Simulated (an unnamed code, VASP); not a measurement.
BP2: VASP beside the unnamed code

```xyz
6
Lattice="-2.4423 2.4423 3.9285 2.4423 -2.4423 3.9285 2.4423 2.4423 -3.9285" Properties=species:S:1:pos:R:3 pbc="T T T"
B     0.0000    0.0000    0.0000
B     0.0000    2.4423    1.9642
P     1.1098    1.2212    0.9821
P    -1.2212    1.3325    2.9464
P     1.3325    1.2212    4.9106
P     3.6635    1.1098   -0.9821
```

Alike in both runs: task relaxation of cell and atoms; functional PBE; k mesh 6 × 6 × 6; occupations gaussian, width 0.1 eV; no spin polarisation.

```csv
,VASP,unnamed code
version,VASP 6.6.1,unnamed code
potentials or method,"VASP PAW PBE potentials, release 64 (B, P), cutoff 600 eV","scalar-relativistic, plane waves, PAW"
valence electrons in the cell,26,26
```

VASP gave:

```
gap on the k mesh at the Fermi level, each at its own relaxed structure (eV) : none
relaxed volume (Å³/atom)                                                     : 13.27
relaxed length of the cell vector where the two differ most in proportion (Å)              : 5.101
```

Question: What did the unnamed code give for the same quantities?

Answer: gap on the k mesh at the Fermi level, each at its own relaxed structure (eV): none; relaxed volume (Å³/atom): 13.19; relaxed length of the cell vector where the two differ most in proportion (Å): 5.096.

A gap of «none» marks a metal or a gap that the smearing closes.

Noted on VASP's run: the volume moved by over 15 %.

Time and hardware:

|  | VASP | unnamed code |
| --- | --- | --- |
| wall time | not given | 29 s |
| run on | 1 core | 1 thread |
| processor | Intel Xeon Platinum 8559C (Emerald Rapids) | Arm Neoverse V2 |
| launch command | `mpirun -np 1 vasp_std > vasp.out` | `dft run input.yaml --threads 1 --pin off --max-ram 2560MiB --backend cpu --events-out ev --progress --plain --runs-dir out` |

Each time is that of a single run on a host shared with other jobs, which can slow it. The unnamed code's time covers its whole relaxation, of 6 steps. The unnamed code was a development build. These times show the scale of the cost.
